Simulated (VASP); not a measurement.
# Sb (P-1) in VASP: single point with PBE

Aim: the single point of Sb with PBE.

Program: VASP 6.6.1. These are calculated values, not measurements. Logs are shortened: lines on timing, memory, paths and dates and some standing lists are left out, and cuts for length are marked.

## 1. The cell of the first run

The typed cell holds 2 atoms: a = 4.493 Å, b = 4.493 Å, c = 4.493 Å, α = 57.20°, β = 57.20°, γ = 57.20°.

## 2. Single point, PBE (atom 1 (Sb) moved by (-0.300, +0.000) A along [1 1 0] and z)

The input, INCAR:

```
  PREC = Accurate
  ENCUT = 520
  EDIFF = 1E-6
  ISMEAR = 0
  SIGMA = 0.15
  LREAL = False
  LASPH = True
  NELM = 100
  ALGO = Normal
  ISIF = 2
  LWAVE = False
  LCHARG = False
  GGA = PE
  NBANDS = 12
```

The input, KPOINTS:

```
regular mesh
0
Gamma
  12 12 12
```

The input, POSCAR:

```
Sb
1.0
    2.1506003320      1.2416496806      3.7440000000
   -2.1506003320      1.2416496806      3.7440000000
    0.0000000000     -2.4832993611      3.7440000000
Sb
2
Direct
    0.1558462518      0.2544847720      0.2905889762
    0.7663600000      0.7663600000      0.7663600000
```

Potentials or basis: VASP PAW PBE potentials, release 64 (Sb).

Command:

```console
$ cat potpaw_PBE.64/Sb/POTCAR > POTCAR
$ mpirun -np 1 vasp_std > vasp.out
```

OUTCAR:

```text
PREC = Accurate
   ENCUT = 520
   EDIFF = 1E-6
   ISMEAR = 0
   LREAL = False
   LASPH = True
   NELM = 100
   ISIF = 2
   GGA = PE

 ion  position               nearest neighbor table
   1  0.156  0.254  0.291-   2 2.73   2 2.85   2 3.14   2 3.16   2 3.41   2 3.51
   2  0.766  0.766  0.766-   1 2.73   1 2.85   1 3.14   1 3.16   1 3.41   1 3.51

  LATTYP: Found a trigonal (rhomboedric) cell.
 ALAT       =     4.4926953733
 COS(alpha) =     0.5417151843

  Lattice vectors:

 A1 = (   2.1506003320,   1.2416496806,   3.7440000000)
 A2 = (  -2.1506003320,   1.2416496806,   3.7440000000)
 A3 = (   0.0000000000,  -2.4832993611,   3.7440000000)

Analysis of symmetry for initial positions (statically):
=====================================================================
 Subroutine PRICEL returns:
 Original cell was already a primitive cell.

 Routine SETGRP: Setting up the symmetry group for a
 trigonal (rhombohedral) supercell.

 Subroutine GETGRP returns: Found  2 space group operations
 (whereof  1 operations were pure point group operations)
 out of a pool of 12 trial point group operations.

The static configuration has the point symmetry C_1 .
 The point group associated with its full space group is S_2 .

Analysis of symmetry for dynamics (positions and initial velocities):
=====================================================================
 Subroutine PRICEL returns:
 Original cell was already a primitive cell.

 Routine SETGRP: Setting up the symmetry group for a
 trigonal (rhombohedral) supercell.

 Subroutine GETGRP returns: Found  2 space group operations
 (whereof  1 operations were pure point group operations)
 out of a pool of 12 trial point group operations.

The dynamic configuration has the point symmetry C_1 .
 The point group associated with its full space group is S_2 .

 Subroutine INISYM returns: Found  2 space group operations
 (whereof  1 operations are pure point group operations),
 and found     1 'primitive' translations

----------------------------------------------------------------------------------------

                                     Primitive cell

  volume of cell :      59.9854

  direct lattice vectors                    reciprocal lattice vectors
     2.150600332  1.241649681  3.744000000     0.232493222  0.134230024  0.089031339
    -2.150600332  1.241649681  3.744000000    -0.232493222  0.134230024  0.089031339
     0.000000000 -2.483299361  3.744000000     0.000000000 -0.268460048  0.089031339

[... 93 lines left out ...]
   PSTRESS=    0.0 pullay stress
   NELECT =      10.0000    total number of electrons
   NUPDOWN=      -1.0000    fix difference up-down
   EMIN   =  10.00;   EMAX   =-10.00  energy-range for DOS
   EFERMI =   0.00;   METHOD = LEGACY
   ISMEAR =     0;   SIGMA  =   0.15  broadening in eV -4-tet -1-fermi 0-gaus
   EFERMI_NEDOS =   21; number of points for ismear=-14 and -15
   IALGO  =     38    algorithm
   IMIX   =      4    mixing-type and parameters
     AMIX     =   0.40;   BMIX     =  1.00
     AMIX_MAG =   1.60;   BMIX_MAG =  1.00
  volume/ion in A,a.u.               =      29.99       202.40
  Fermi-wavevector in a.u.,A,eV,Ry     =   0.901003  1.702649 11.045295  0.811806
  Thomas-Fermi vector in A             =   2.024030
   LORBIT       =      0    0 simple, 1 ext, 2 COOP (PROOUT), +10 PAW based schemes
   GGA     = PE    functional components
   LHFCALC =     F    Hartree Fock is set to
   AEXX    =    0.0000 exact exchange contribution
   IVDW    =     0    specifies the selected vdW correction
   LEPSILON=     F    determine dielectric tensor
   LRPA    =     F    only Hartree local field effects (RPA)
 non-spin polarized calculation
 Gauss-broadening in eV      SIGMA  =   0.15
  energy-cutoff  :      520.00
  volume of cell :       59.99
 maximum number of plane-waves:      1627
 NGX is ok and might be reduce to    36

 number of electron      10.0000000 magnetization

 Free energy of the ion-electron system (eV)
  ---------------------------------------------------
  ext. energy  EPLUGINS =         0.00000000
  ---------------------------------------------------
  free energy    TOTEN  =        -8.11931255 eV

  energy without entropy =       -8.11595288  energy(sigma->0) =       -8.11763271

 E-fermi :   7.2509     XC(G=0):  -9.5470

 val. band max:        7.2403486544   @ k =   0.1667   0.0833  -0.4167
 cond. band min:       7.2616539231   @ k =  -0.2500   0.2500  -0.0833
 fundamental gap:      0.0213052687
 Fermi energy:         7.2509266586

 k-point     1 :       0.0000    0.0000    0.0000
  band No.  band energies     occupation
      1      -5.4961      2.00000
      2       2.6883      2.00000
      3       5.0653      2.00000
      4       5.3089      2.00000
      5       6.0421      2.00000
      6       9.1201      0.00000
      7       9.4050      0.00000
      8      10.6217      0.00000
      9      12.1624      0.00000
     10      12.7155      0.00000
     11      13.1844      0.00000
     12      13.8519      0.00000
[... 331 lines left out ...]
 k-point    24 :      -0.1667   -0.0000   -0.0833
  band No.  band energies     occupation
      1      -5.2398      2.00000
      2       1.7205      2.00000
      3       4.7155      2.00000
      4       5.3182      2.00000
      5       6.6382      2.00000
      6       8.3388      0.00000
      7       9.2489      0.00000
      8      10.2880      0.00000
      9      11.9265      0.00000
     10      12.8473      0.00000
     11      13.1302      0.00000
     12      14.8895      0.00000

 [... further k-points ...]

------------------------ aborting loop because EDIFF is reached ----------------------------------------

  FORCE on cell =-STRESS in cart. coord.  units (eV):
  Direction    XX          YY          ZZ          XY          YZ          ZX
  --------------------------------------------------------------------------------------
  -------------------------------------------------------------------------------------
  Total        1.3330792      2.5788244      1.4171964     -0.2228055      1.1215682      0.6412223
  in kB       35.6057916     68.8789438     37.8525147     -5.9510089     29.9564523     17.1266860
  external PRESSURE =      47.4457500 kB  Pullay stress =       0.0000000 kB

 VOLUME and BASIS-vectors are now :
 -----------------------------------------------------------------------------
  energy-cutoff  :      520.00
  volume of cell :       59.99
      direct lattice vectors                 reciprocal lattice vectors
     2.150600332  1.241649681  3.744000000     0.232493222  0.134230024  0.089031339
    -2.150600332  1.241649681  3.744000000    -0.232493222  0.134230024  0.089031339
     0.000000000 -2.483299361  3.744000000     0.000000000 -0.268460048  0.089031339

 POSITION                                       TOTAL-FORCE (eV/Angst)
 -----------------------------------------------------------------------------------
     -0.21213     -0.21213      2.62424         0.449660      0.789328      0.833214
      0.00000      0.00000      8.60776        -0.449660     -0.789328     -0.833214
 -----------------------------------------------------------------------------------
    total drift:                                0.000000      0.000000     -0.000000

  FREE ENERGIE OF THE ION-ELECTRON SYSTEM (eV)
  ---------------------------------------------------
  free  energy   TOTEN  =        -8.1193125471 eV

  energy  without entropy=       -8.1159528759  energy(sigma->0) =       -8.11763271
```

OSZICAR:

```text
N       E                     dE             d eps       ncg     rms          rms(c)
DAV:   1     0.352374804490E+02    0.35237E+02   -0.35586E+03 20832   0.654E+02
DAV:   2    -0.618858934462E+01   -0.41426E+02   -0.39984E+02 26836   0.108E+02
DAV:   3    -0.811122635946E+01   -0.19226E+01   -0.19070E+01 25648   0.258E+01
DAV:   4    -0.812780545232E+01   -0.16579E-01   -0.16576E-01 24256   0.288E+00
DAV:   5    -0.812800918326E+01   -0.20373E-03   -0.20373E-03 25648   0.350E-01    0.319E+00
DAV:   6    -0.812175355991E+01    0.62556E-02   -0.46858E-03 24304   0.396E-01    0.195E+00
DAV:   7    -0.811918600129E+01    0.25676E-02   -0.10497E-02 24052   0.596E-01    0.680E-02
DAV:   8    -0.811927998630E+01   -0.93985E-04   -0.58310E-04 24884   0.143E-01    0.279E-02
DAV:   9    -0.811930997584E+01   -0.29990E-04   -0.49082E-05 25504   0.418E-02    0.109E-02
DAV:  10    -0.811931254435E+01   -0.25685E-05   -0.62997E-06 24688   0.137E-02    0.220E-03
DAV:  11    -0.811931254713E+01   -0.27795E-08   -0.77562E-07 18580   0.557E-03
   1 F= -.81193125E+01 E0= -.81176327E+01  d E =-.335967E-02
```

stdout:

```text
POSCAR found type information on POSCAR Sb
 POSCAR found :  1 types and       2 ions
 scaLAPACK will be used
 LDA part: xc-table for (Slater+PW92), standard interpolation
 POSCAR, INCAR and KPOINTS ok, starting setup
 FFT: planning ... GRIDC
 FFT: planning ... GRID_SOFT
 FFT: planning ... GRID
 WAVECAR not read
 entering main loop
```

Wall time 7.9 min (1 thread of Intel Xeon 8259CL, shared host); peak memory 0.63 GiB.

Results:

| Quantity | Value |
| --- | --- |
| Free energy | -8.1193 eV |
| Pressure | 4.7 GPa |
| Largest force | 1.233 eV/Å |
| Band gap on the k mesh | zero (bands 5 and 6 overlap by 0.64 eV) |

Forces on the atoms (eV/Å):
```
Sb   0.450  0.789  0.833
Sb  -0.450 -0.789 -0.833
```

Stress tensor (GPa, compression positive):
```
 3.56 -0.60  1.71
-0.60  6.89  3.00
 1.71  3.00  3.79
```

Levels at points of the mesh, in eV from the Fermi level:
| k point | band 2 | band 3 | band 4 | band 5 | band 6 | band 7 | band 8 | band 9 |
| --- | --- | --- | --- | --- | --- | --- | --- | --- |
| (0.00, 0.00, 0.00) | -4.56 | -2.19 | -1.94 | -1.21 | 1.87 | 2.15 | 3.37 | 4.91 |
| (0.50, 0.00, 0.00) | -8.63 | -2.19 | -1.46 | -0.90 | -0.48 | 0.84 | 0.87 | 7.23 |
| (0.00, 0.50, 0.00) | -9.80 | -2.06 | -1.86 | -0.29 | 0.02 | 0.52 | 1.23 | 7.65 |
| (0.00, 0.00, 0.50) | -9.76 | -2.23 | -1.70 | -0.34 | 0.02 | 0.81 | 0.98 | 7.85 |
| (0.50, 0.50, 0.00) | -8.61 | -4.82 | -3.89 | -3.38 | 1.66 | 5.37 | 5.46 | 7.47 |
| (0.50, 0.00, 0.50) | -8.08 | -5.16 | -3.85 | -3.30 | 1.32 | 5.59 | 5.67 | 7.17 |
| (0.00, 0.50, 0.50) | -7.30 | -5.69 | -3.75 | -3.33 | 1.10 | 5.27 | 6.21 | 6.84 |
| (0.50, 0.50, 0.50) | -8.92 | -2.02 | -0.71 | -0.30 | -0.22 | 1.16 | 1.37 | 7.05 |

Caveat: the cell differs from its parent crystal (atom 1 (Sb) moved by (-0.300, +0.000) A along [1 1 0] and z); the cell stands under pressure; spin-orbit coupling is left out, which moves the levels of the heavy elements; forces of over 1 eV/Å act on the atoms, so gaps and moduli don't describe the material at rest.

The gap in the log of VASP goes by the Fermi energy; the results here count the filled bands.